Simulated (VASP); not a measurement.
# AlPt (P1) in VASP: single point with PBEsol

Aim: the single point of AlPt with PBEsol.

All numbers are computed with VASP 6.6.1; they aren't measurements. Logs are shortened: lines on timing, memory, paths and dates and some standing lists are left out, and cuts for length are marked.

## Step 1: The cell of the first run

The typed cell holds 2 atoms: a = 3.060 Å, b = 3.060 Å, c = 3.060 Å, α = 90.00°, β = 90.00°, γ = 90.00°.

## Step 2: Single point, PBEsol (atoms moved at random)

Contents of INCAR:

```
ALGO = Normal ; EDIFF = 1E-6
ENCUT = 520 ; GGA = PS
ISIF = 2 ; ISMEAR = 0
LASPH = T ; LCHARG = T
LELF = T ; LREAL = F
LVHAR = T ; LWAVE = F
NBANDS = 14 ; NELM = 100
PREC = Accurate ; SIGMA = 0.15
```

Contents of KPOINTS:

```
k-points
0
Gamma
  12 12 12
```

Contents of POSCAR:

```
AlPt
1.0
    3.0601616564      0.0000000000      0.0000000000
    0.0000000000      3.0601616564      0.0000000000
    0.0000000000      0.0000000000      3.0601616564
Al Pt
1 1
Direct
   -0.0287847272     -0.0212648344     -0.0385029959
    0.5287847272      0.5212648344      0.5385029959
```

Potentials or basis: VASP PAW PBE potentials, release 64 (Al, Pt).

On the command line:

```console
$ cat potpaw_PBE.64/Al/POTCAR potpaw_PBE.64/Pt/POTCAR > POTCAR
$ mpirun -np 1 vasp_std > vasp.out
```

OUTCAR:

```text
EDIFF = 1E-6
   ENCUT = 520
   GGA = PS
   ISIF = 2
   ISMEAR = 0
   LASPH = T
   LREAL = F
   NELM = 100
   PREC = Accurate

 ion  position               nearest neighbor table
   1  0.971  0.979  0.961-   2 2.34   2 2.50   2 2.56   2 2.63   2 2.71   2 2.78   2 2.83   2 2.96

   2  0.529  0.521  0.539-   1 2.34   1 2.50   1 2.56   1 2.63   1 2.71   1 2.78   1 2.83   1 2.96

  LATTYP: Found a simple cubic cell.
 ALAT       =     3.0601616564

  Lattice vectors:

 A1 = (   3.0601616564,   0.0000000000,   0.0000000000)
 A2 = (   0.0000000000,   3.0601616564,   0.0000000000)
 A3 = (   0.0000000000,   0.0000000000,   3.0601616564)

Analysis of symmetry for initial positions (statically):
=====================================================================
 Subroutine PRICEL returns:
 Original cell was already a primitive cell.

 Routine SETGRP: Setting up the symmetry group for a
 simple cubic supercell.

 Subroutine GETGRP returns: Found  1 space group operations
 (whereof  1 operations were pure point group operations)
 out of a pool of 48 trial point group operations.

The static configuration has the point symmetry C_1 .

Analysis of symmetry for dynamics (positions and initial velocities):
=====================================================================
 Subroutine PRICEL returns:
 Original cell was already a primitive cell.

 Routine SETGRP: Setting up the symmetry group for a
 simple cubic supercell.

 Subroutine GETGRP returns: Found  1 space group operations
 (whereof  1 operations were pure point group operations)
 out of a pool of 48 trial point group operations.

The dynamic configuration has the point symmetry C_1 .

 Subroutine INISYM returns: Found  1 space group operations
 (whereof  1 operations are pure point group operations),
 and found     1 'primitive' translations

----------------------------------------------------------------------------------------

                                     Primitive cell

  volume of cell :      28.6572

  direct lattice vectors                    reciprocal lattice vectors
     3.060161656  0.000000000  0.000000000     0.326780122  0.000000000  0.000000000
     0.000000000  3.060161656  0.000000000     0.000000000  0.326780122  0.000000000
     0.000000000  0.000000000  3.060161656     0.000000000  0.000000000  0.326780122

  length of vectors
     3.060161656  3.060161656  3.060161656     0.326780122  0.326780122  0.326780122

  position of ions in fractional coordinates (direct lattice)
     0.971215273  0.978735166  0.961497004
     0.528784727  0.521264834  0.538502996

  ion indices of the primitive-cell ions
   primitive index   ion index
                 1           1
[... 87 lines left out ...]
   EFERMI =   0.00;   METHOD = LEGACY
   ISMEAR =     0;   SIGMA  =   0.15  broadening in eV -4-tet -1-fermi 0-gaus
   EFERMI_NEDOS =   21; number of points for ismear=-14 and -15
   IALGO  =     38    algorithm
   IMIX   =      4    mixing-type and parameters
     AMIX     =   0.40;   BMIX     =  1.00
     AMIX_MAG =   1.60;   BMIX_MAG =  1.00
  volume/ion in A,a.u.               =      14.33        96.69
  Fermi-wavevector in a.u.,A,eV,Ry     =   1.257897  2.377080 21.528548  1.582304
  Thomas-Fermi vector in A             =   2.391533
   LORBIT       =      0    0 simple, 1 ext, 2 COOP (PROOUT), +10 PAW based schemes
   GGA     = PS    functional components
   LHFCALC =     F    Hartree Fock is set to
   AEXX    =    0.0000 exact exchange contribution
   IVDW    =     0    specifies the selected vdW correction
   LEPSILON=     F    determine dielectric tensor
   LRPA    =     F    only Hartree local field effects (RPA)
 non-spin polarized calculation
 Gauss-broadening in eV      SIGMA  =   0.15
  energy-cutoff  :      520.00
  volume of cell :       28.66
 maximum number of plane-waves:       804
   NGX = 11   NGY = 11   NGZ = 11

 number of electron      13.0000000 magnetization

 Free energy of the ion-electron system (eV)
  ---------------------------------------------------
  ext. energy  EPLUGINS =         0.00000000
  ---------------------------------------------------
  free energy    TOTEN  =       -12.67176737 eV

  energy without entropy =      -12.66534638  energy(sigma->0) =      -12.66855687

 E-fermi :  11.1054     XC(G=0): -12.3228

 val. band max:       11.0986966227   @ k =   0.3333  -0.1667  -0.0833
 cond. band min:      11.1061268101   @ k =  -0.4167   0.2500   0.2500
 fundamental gap:      0.0074301874
 Fermi energy:        11.1053566079

 k-point     1 :       0.0000    0.0000    0.0000
  band No.  band energies     occupation
      1      -0.7357      2.00000
      2       5.1394      2.00000
      3       5.1706      2.00000
      4       8.1333      2.00000
      5       8.3563      2.00000
      6       8.3752      2.00000
      7      15.0934      0.00000
      8      15.1032      0.00000
      9      15.2817      0.00000
     10      20.3010      0.00000
     11      20.4068      0.00000
     12      20.8168      0.00000
     13      27.6190      0.00000
     14      27.6748      0.00000
[... 377 lines left out ...]
      1      -0.4778      2.00000
      2       5.2158      2.00000
      3       5.2692      2.00000
      4       7.9885      2.00000
      5       8.1514      2.00000
      6       8.2451      2.00000
      7      14.1199      0.00000
      8      15.0541      0.00000
      9      15.6997      0.00000
     10      20.1855      0.00000
     11      20.9105      0.00000
     12      21.9276      0.00000
     13      27.1541      0.00000
     14      27.3842      0.00000

 [... further k-points ...]

------------------------ aborting loop because EDIFF is reached ----------------------------------------

  FORCE on cell =-STRESS in cart. coord.  units (eV):
  Direction    XX          YY          ZZ          XY          YZ          ZX
  --------------------------------------------------------------------------------------
  -------------------------------------------------------------------------------------
  Total        1.3458067      1.5199113      1.1013411      0.6875393      0.8451418      1.0877101
  in kB       75.2419704     84.9758886     61.5742780     38.4392558     47.2505686     60.8121871
  external PRESSURE =      73.9307123 kB  Pullay stress =       0.0000000 kB

 VOLUME and BASIS-vectors are now :
 -----------------------------------------------------------------------------
  energy-cutoff  :      520.00
  volume of cell :       28.66
      direct lattice vectors                 reciprocal lattice vectors
     3.060161656  0.000000000  0.000000000     0.326780122  0.000000000  0.000000000
     0.000000000  3.060161656  0.000000000     0.000000000  0.326780122  0.000000000
     0.000000000  0.000000000  3.060161656     0.000000000  0.000000000  0.326780122

 POSITION                                       TOTAL-FORCE (eV/Angst)
 -----------------------------------------------------------------------------------
      2.97208      2.99509      2.94234         1.097730      0.859223      1.342718
      1.61817      1.59515      1.64791        -1.097730     -0.859223     -1.342718
 -----------------------------------------------------------------------------------
    total drift:                               -0.000193     -0.000160     -0.000324

  FREE ENERGIE OF THE ION-ELECTRON SYSTEM (eV)
  ---------------------------------------------------
  free  energy   TOTEN  =       -12.6717673713 eV

  energy  without entropy=      -12.6653463777  energy(sigma->0) =      -12.66855687
```

stdout:

```text
POSCAR found type information on POSCAR AlPt
 POSCAR found :  2 types and       2 ions
 scaLAPACK will be used
 -----------------------------------------------------------------------------
|                                                                             |
|                                                                             |
|     You enforced a specific xc type in the INCAR file but a different       |
|     I HOPE YOU KNOW WHAT YOU ARE DOING!                                     |
|                                                                             |
 -----------------------------------------------------------------------------

 LDA part: xc-table for (Slater+PW92), standard interpolation
 POSCAR, INCAR and KPOINTS ok, starting setup
 FFT: planning ... GRIDC
 FFT: planning ... GRID_SOFT
 FFT: planning ... GRID
 WAVECAR not read
 entering main loop
```

Wall time 68 s (1 thread of Intel Xeon 6975P-C (Granite Rapids), shared host); peak memory 0.45 GiB.

Results:

- Free energy: -12.6718 eV
- Pressure: 7.4 GPa
- Largest force: 1.936 eV/Å

Forces in eV/Å, atoms in the order of the input:
```
Al   1.098  0.859  1.343
Pt  -1.098 -0.859 -1.343
```

Stress tensor (GPa, compression positive):
```
7.52 3.84 6.08
3.84 8.50 4.73
6.08 4.73 6.16
```

Levels at points of the mesh, in eV from the Fermi level:
| k point | band 4 | band 5 | band 6 | band 7 | band 8 | band 9 | band 10 | band 11 |
| --- | --- | --- | --- | --- | --- | --- | --- | --- |
| (0.00, 0.00, 0.00) | -2.97 | -2.75 | -2.73 | 3.99 | 4.00 | 4.18 | 9.20 | 9.30 |
| (0.50, 0.00, 0.00) | -4.32 | -4.20 | -2.62 | -0.99 | 6.13 | 8.70 | 8.76 | 9.51 |
| (0.00, 0.50, 0.00) | -4.32 | -4.22 | -2.60 | -1.01 | 6.08 | 8.80 | 8.86 | 9.35 |
| (0.00, 0.00, 0.50) | -4.28 | -4.21 | -2.65 | -0.95 | 6.21 | 8.58 | 8.60 | 9.77 |
| (0.50, 0.50, 0.00) | -4.06 | -2.98 | -2.91 | -1.51 | 0.92 | 3.40 | 9.17 | 11.62 |
| (0.00, 0.50, 0.50) | -3.99 | -3.09 | -2.94 | -1.50 | 0.97 | 3.42 | 9.02 | 11.73 |
| (0.50, 0.00, 0.50) | -3.95 | -3.14 | -2.96 | -1.50 | 0.99 | 3.43 | 8.95 | 11.86 |
| (0.50, 0.50, 0.50) | -1.43 | -1.41 | 0.63 | 1.61 | 1.65 | 1.72 | 4.84 | 6.26 |

Caveat: the cell differs from its parent crystal (atoms moved at random); the PAW data sets were made with another functional, which shifts forces and pressure a little; spin-orbit coupling is left out, which moves the levels of the heavy elements.
